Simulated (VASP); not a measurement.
# H2C7 in VASP: a series of runs, part 2 of 2

VASP 6.6.1.

### Step 3. Single point, LDA

INCAR

```
PREC     = Accurate       # precision mode
ENCUT    = 520            # plane-wave cutoff, eV
EDIFF    = 1E-6           # SCF threshold, eV
ISMEAR   = 0              # smearing method
SIGMA    = 0.05           # smearing width, eV
LREAL    = Auto         
LASPH    = True           # aspherical terms in the spheres
NELM     = 60             # most SCF steps
ALGO     = Normal         # electronic algorithm
ISIF     = 2              # what is computed and relaxed
LWAVE    = False          # write WAVECAR
LCHARG   = True           # write CHGCAR
LDIPOL   = True         
IDIPOL   = 3            
DIPOL    = 0.5 0.5 0.351
LELF     = True           # ELF
LVHAR    = True         
LVACPOTAV= True         
NBANDS   = 84             # bands
```

KPOINTS

```
regular mesh
0
Gamma
  5 5 1
```

POSCAR

```
H2C7
1.0
    4.9946309939      0.0000000000      0.0000000000
    0.0000000000      4.9946309939      0.0000000000
    0.0000000000      0.0000000000     18.8000119722
C H
28 8
Direct
    0.5000000000      0.5000000000      0.2474682362
    0.5000000000      0.0000000000      0.2474682362
    0.0000000000      0.5000000000      0.2474682362
    0.0000000000      0.0000000000      0.2474682362
    0.7500000000      0.5000000000      0.2944328000
    0.7500000000      0.0000000000      0.2944328000
    0.2500000000      0.5000000000      0.2944328000
    0.2500000000      0.0000000000      0.2944328000
    0.7500000000      0.7500000000      0.3413973638
    0.7500000000      0.2500000000      0.3413973638
    0.2500000000      0.7500000000      0.3413973638
    0.2500000000      0.2500000000      0.3413973638
    0.0032563687      0.7500000000      0.3957099268
    0.0032473943      0.2500000000      0.3956997620
    0.4983202028      0.7500000000      0.3890620783
    0.4983266046      0.2500000000      0.3890537776
    0.0036135383      0.0000194781      0.4482706843
    0.0036135383      0.4999805219      0.4482706843
    0.4954666460      0.0000284367      0.4361305545
    0.4954666460      0.4999715633      0.4361305545
    0.2735808462      0.0000180000      0.4975208653
    0.2735808462      0.4999820000      0.4975208653
    0.7353175845      0.0000143481      0.4911884432
    0.7353175845      0.4999856519      0.4911884432
    0.3653616608      0.2500000000      0.5428506651
    0.3654292856      0.7500000000      0.5428506651
    0.6399229029      0.2500000000      0.5275908234
    0.6399830607      0.7500000000      0.5275777099
    0.5000000000      0.6422371450      0.2068557463
    0.5000000000      0.3577628550      0.2068557463
    0.5000000000      0.1422371450      0.2068557463
    0.5000000000     -0.1422371450      0.2068557463
    0.0000000000      0.3578221913      0.2067996000
    0.0000000000      0.6421778087      0.2067996000
    0.0000000000     -0.1421778087      0.2067996000
    0.0000000000      0.1421778087      0.2067996000
```

Potentials or basis: VASP PAW LDA potentials, release 64 (C, H).

Started as:

```sh
$ cat potpaw_LDA.64/C/POTCAR potpaw_LDA.64/H/POTCAR > POTCAR
$ mpirun -np 1 vasp_std > vasp.out
```

OUTCAR:

```text
PREC = Accurate
   ENCUT = 520
   EDIFF = 1E-6
   ISMEAR = 0
   LREAL = Auto
   LASPH = True
   NELM = 60
   ISIF = 2

 ion  position               nearest neighbor table
   1  0.500  0.500  0.247-  29 1.04  30 1.04   5 1.53   7 1.53
   2  0.500  0.000  0.247-  31 1.04  32 1.04   6 1.53   8 1.53
   3  0.000  0.500  0.247-  33 1.04  34 1.04   5 1.53   7 1.53
   4  0.000  0.000  0.247-  35 1.04  36 1.04   6 1.53   8 1.53
   5  0.750  0.500  0.294-   9 1.53  10 1.53   1 1.53   3 1.53
   6  0.750  0.000  0.294-   9 1.53  10 1.53   2 1.53   4 1.53
[... 16 lines left out ...]
  23  0.735  0.000  0.491-  28 1.50  27 1.50  17 1.56  19 1.58
  24  0.735  0.500  0.491-  28 1.50  27 1.50  18 1.56  20 1.58
  25  0.365  0.250  0.543-  27 1.40  22 1.58  21 1.58
  26  0.365  0.750  0.543-  28 1.40  22 1.58  21 1.58
  27  0.640  0.250  0.528-  25 1.40  24 1.50  23 1.50
  28  0.640  0.750  0.528-  26 1.40  24 1.50  23 1.50
  29  0.500  0.642  0.207-   1 1.04
  30  0.500  0.358  0.207-   1 1.04
  31  0.500  0.142  0.207-   2 1.04
  32  0.500  0.858  0.207-   2 1.04
  33  0.000  0.358  0.207-   3 1.04
  34  0.000  0.642  0.207-   3 1.04
  35  0.000  0.858  0.207-   4 1.04
  36  0.000  0.142  0.207-   4 1.04

  LATTYP: Found a simple tetragonal cell.
 ALAT       =     4.9946309939
 C/A-ratio  =     3.7640442297

  Lattice vectors:

 A1 = (   4.9946309939,   0.0000000000,   0.0000000000)
 A2 = (   0.0000000000,   4.9946309939,   0.0000000000)
 A3 = (   0.0000000000,   0.0000000000,  18.8000119722)

Analysis of symmetry for initial positions (statically):
=====================================================================
 Subroutine PRICEL returns:
 Original cell was already a primitive cell.

 Routine SETGRP: Setting up the symmetry group for a
 simple tetragonal supercell.

 Subroutine GETGRP returns: Found  2 space group operations
 (whereof  1 operations were pure point group operations)
 out of a pool of 16 trial point group operations.

The static configuration has the point symmetry C_1 .
 The point group associated with its full space group is C_1h.

Analysis of symmetry for dynamics (positions and initial velocities):
=====================================================================
 Subroutine PRICEL returns:
 Original cell was already a primitive cell.

 Routine SETGRP: Setting up the symmetry group for a
 simple tetragonal supercell.

 Subroutine GETGRP returns: Found  2 space group operations
 (whereof  1 operations were pure point group operations)
 out of a pool of 16 trial point group operations.

The dynamic configuration has the point symmetry C_1 .
 The point group associated with its full space group is C_1h.

 Subroutine INISYM returns: Found  2 space group operations
 (whereof  1 operations are pure point group operations),
 and found     1 'primitive' translations

----------------------------------------------------------------------------------------

                                     Primitive cell

  volume of cell :     468.9915

  direct lattice vectors                    reciprocal lattice vectors
     4.994630994  0.000000000  0.000000000     0.200214991  0.000000000  0.000000000
     0.000000000  4.994630994  0.000000000     0.000000000  0.200214991  0.000000000
     0.000000000  0.000000000 18.800011972     0.000000000  0.000000000  0.053191455
[... 119 lines left out ...]
   number of dos      NEDOS =    301   number of ions     NIONS =     36
   total plane-waves  NPLWV = 224000
   dimension x,y,z NGX =    40 NGY =   40 NGZ =  140
   dimension x,y,z NGXF=    80 NGYF=   80 NGZF=  280
   ions per type =              28   8
   NGX,Y,Z   is equivalent  to a cutoff of  13.31, 13.31, 12.38 a.u.
   NGXF,Y,Z  is equivalent  to a cutoff of  26.63, 26.63, 24.76 a.u.
 SYSTEM =  unknown system
   PREC   = accura    normal or accurate (medium, high low for compatibility)
   ISTART =      0    job   : 0-new  1-cont  2-samecut
   ICHARG =      2    charge: 1-file 2-atom 10-const
   ISPIN  =      1    spin polarized calculation?
   LNONCOLLINEAR =      F non collinear calculations
   LSORBIT =      F    spin-orbit coupling
   LASPH  =      T    aspherical Exc in radial PAW
   ENCUT  =  520.0 eV  38.22 Ry    6.18 a.u.   9.29  9.29 34.96*2*pi/ulx,y,z
   NELM   =     60;   NELMIN=  2; NELMDL= -5     # of ELM steps
   EDIFF  = 0.1E-05   stopping-criterion for ELM
   LREAL  =      T    real-space projection
   EDIFFG = 0.1E-04   stopping-criterion for IOM
   NSW    =      0    number of steps for IOM
   IBRION =     -1    ionic relax: 0-MD 1-quasi-New 2-CG
   NFREE  =      0    steps in history (QN), initial steepest desc. (CG)
   ISIF   =      2    stress and relaxation
   ISYM   =      2    0-nonsym 1-usesym 2-fastsym
   POTIM  = 0.5000    time-step for ionic-motion
   TEBEG  =    0.0;   TEEND  =   0.0 temperature during run
   PSTRESS=    0.0 pullay stress
   NELECT =     120.0000    total number of electrons
   NUPDOWN=      -1.0000    fix difference up-down
   EMIN   =  10.00;   EMAX   =-10.00  energy-range for DOS
   EFERMI =   0.00;   METHOD = LEGACY
   ISMEAR =     0;   SIGMA  =   0.05  broadening in eV -4-tet -1-fermi 0-gaus
   EFERMI_NEDOS =   21; number of points for ismear=-14 and -15
   IALGO  =     38    algorithm
   IMIX   =      4    mixing-type and parameters
     AMIX     =   0.40;   BMIX     =  1.00
     AMIX_MAG =   1.60;   BMIX_MAG =  1.00
  volume/ion in A,a.u.               =      13.03        87.91
  Fermi-wavevector in a.u.,A,eV,Ry     =   1.039314  1.964019 14.696664  1.080174
  Thomas-Fermi vector in A             =   2.173839
   LORBIT       =      0    0 simple, 1 ext, 2 COOP (PROOUT), +10 PAW based schemes
   GGA     = CA    functional components
   LHFCALC =     F    Hartree Fock is set to
   AEXX    =    0.0000 exact exchange contribution
   IVDW    =     0    specifies the selected vdW correction
   LEPSILON=     F    determine dielectric tensor
   LRPA    =     F    only Hartree local field effects (RPA)
 non-spin polarized calculation
 Gauss-broadening in eV      SIGMA  =   0.05
  energy-cutoff  :      520.00
  volume of cell :      468.99
 maximum number of plane-waves:     12689
 NGX is ok and might be reduce to    40
   NGX = 19   NGY = 19   NGZ = 69

 dipolmoment           0.000000      0.000000     -0.000236 electrons x Angstroem

 number of electron     120.0000012 magnetization

 dipolmoment           0.000000      0.000000      0.573215 electrons x Angstroem

 Free energy of the ion-electron system (eV)
  ---------------------------------------------------
  ext. energy  EPLUGINS =         0.00000000
  ---------------------------------------------------
  free energy    TOTEN  =      -293.63766167 eV

  energy without entropy =     -293.63766167  energy(sigma->0) =     -293.63766167

 E-fermi :   1.4762     XC(G=0):  -6.0116

 val. band max:        1.1891014746   @ k =   0.2000   0.0000   0.0000
 cond. band min:       2.2070102817   @ k =   0.2000   0.0000   0.0000
 fundamental gap:      1.0179088072
 Fermi energy:         1.4761752474

 k-point     1 :       0.0000    0.0000    0.0000
  band No.  band energies     occupation
      1     -19.8595      2.00000
      2     -18.6931      2.00000
      3     -16.4533      2.00000
      4     -15.4887      2.00000
      5     -15.4106      2.00000
      6     -15.3092      2.00000
[... 664 lines left out ...]
     71       6.4164      0.00000
     72       6.8165      0.00000
 [bands above 72 left out]

------------------------ aborting loop because EDIFF is reached ----------------------------------------

  FORCE on cell =-STRESS in cart. coord.  units (eV):
  Direction    XX          YY          ZZ          XY          YZ          ZX
  --------------------------------------------------------------------------------------
  -------------------------------------------------------------------------------------
  Total       -9.5926389     63.9793161    -45.9071762      0.0000000      0.0000000     -0.0444752
  in kB      -32.7705506    218.5673238   -156.8289447      0.0000000      0.0000000     -0.1519371
  external PRESSURE =       9.6559428 kB  Pullay stress =       0.0000000 kB

 VOLUME and BASIS-vectors are now :
 -----------------------------------------------------------------------------
  energy-cutoff  :      520.00
  volume of cell :      468.99
      direct lattice vectors                 reciprocal lattice vectors
     4.994630994  0.000000000  0.000000000     0.200214991  0.000000000  0.000000000
     0.000000000  4.994630994  0.000000000     0.000000000  0.200214991  0.000000000
     0.000000000  0.000000000 18.800011972     0.000000000  0.000000000  0.053191455

 POSITION                                       TOTAL-FORCE (eV/Angst)
 -----------------------------------------------------------------------------------
      2.49732      2.49732      4.65241        -0.016217      0.000044      2.017706
      2.49732      0.00000      4.65241        -0.016217     -0.000044      2.017706
      0.00000      2.49732      4.65241         0.013958     -0.000001      1.865209
      0.00000      0.00000      4.65241         0.013958      0.000001      1.865209
      3.74597      2.49732      5.53534         0.489178      0.000243     -1.255162
      3.74597      0.00000      5.53534         0.489178     -0.000243     -1.255162
[... 28 lines left out ...]
      0.00000      4.28451      3.88783        -0.002998     -0.032853     -0.028274
      0.00000      0.71013      3.88783        -0.002990      0.032863     -0.028294
 -----------------------------------------------------------------------------------
    total drift:                                0.054101      0.000000     -0.032623

  FREE ENERGIE OF THE ION-ELECTRON SYSTEM (eV)
  ---------------------------------------------------
  free  energy   TOTEN  =      -293.6376616681 eV

  energy  without entropy=     -293.6376616681  energy(sigma->0) =     -293.63766167

 vacuum level on the upper side and lower side of the slab         7.173         3.015
```

It took 9.2 min on 1 thread of AMD EPYC 9R14 (Zen 4), shared host; peak memory 0.47 GiB.

Results:

- Free energy: -293.6377 eV
- Largest force: 4.933 eV/Å
- Band gap on the k mesh: 1.02 eV

Forces on the atoms (eV/Å):
```
C   -0.016  0.000  2.018
C   -0.016  0.000  2.018
C    0.014  0.000  1.865
C    0.014  0.000  1.865
C    0.489  0.000 -1.255
C    0.489  0.000 -1.255
C   -0.487  0.000 -1.343
C   -0.487  0.000 -1.343
C    0.401  0.000  2.010
C    0.402  0.000  2.007
C   -0.413  0.000  1.733
C   -0.414  0.000  1.729
C    0.003  0.000  0.001
C    0.004  0.000  0.008
C    0.000  0.000  0.003
C   -0.004  0.000  0.008
C   -0.001 -0.003  0.008
C   -0.001  0.003  0.008
C    0.008 -0.006 -0.026
C    0.008  0.006 -0.026
C   -0.032 -0.003 -0.002
C   -0.032  0.003 -0.002
C    0.030  0.000 -0.013
C    0.030  0.000 -0.013
C   -0.048  0.000 -4.930
C   -0.052  0.000 -4.933
C    0.062  0.000  0.057
C    0.056  0.000  0.059
H    0.001  0.038 -0.036
H    0.001 -0.038 -0.036
H    0.001  0.038 -0.036
H    0.001 -0.038 -0.036
H   -0.003 -0.033 -0.028
H   -0.003  0.033 -0.028
H   -0.003 -0.033 -0.028
H   -0.003  0.033 -0.028
```
